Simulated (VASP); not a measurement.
Input of a VASP 6.6.1 run:

INCAR

```
SYSTEM = TePb2Se
PREC = Accurate
ENCUT = 400
EDIFF = 1E-6
ISMEAR = -1
SIGMA = 0.05
LREAL = .False.
LASPH = .True.
NELM = 120
ALGO = Normal
ISIF = 2
LWAVE = .False.
LCHARG = .False.
GGA = PS
NELECT = 34.0
NBANDS = 28
GGA_COMPAT = .False.
```

File KPOINTS:

```
regular mesh
0
Gamma
  4 4 2
  0 0 0
```

File POSCAR:

```
TePb2Se
1.0
    3.0500000000      3.0500000000      0.0000000000
   -3.0500000000      3.0500000000      0.0000000000
    0.0000000000      0.0000000000      6.3975000000
Se Te Pb
1 1 2
Direct
    0.5035170000      0.4990040000      0.0088300000
    0.9964540000      0.9997960000      0.4749250000
    0.0015900000      0.9835230000      0.9916100000
    0.5077820000      0.5057140000      0.4724190000
```

Potentials or basis: VASP PAW PBE potentials, release 64 (Se, Te, Pb_d).

Command:

```console
$ cat potpaw_PBE.64/Se/POTCAR potpaw_PBE.64/Te/POTCAR potpaw_PBE.64/Pb_d/POTCAR > POTCAR
$ mpirun -np 1 vasp_std > vasp.out
```

Problem. What does it give for the largest force?

Solution. 0.672 eV/Å.

Forces in eV/Å, atoms in the order of the input:
```
Se   0.067 -0.158 -0.392
Te   0.049  0.290  0.605
Pb  -0.062  0.135 -0.594
Pb  -0.054 -0.268  0.381
```

Caveat: the k points lie up to 0.49 Å⁻¹ apart; the cell carries a net charge on a neutralising background, which shifts energy and pressure; the PAW data sets were made with another functional, which shifts forces and pressure a little.

The PBEsol single point behind this (4 atoms in its input) took 37 s of wall time on one MPI rank of Intel Xeon Platinum 8259CL (Skylake/Cascade Lake). The host was shared with other jobs.
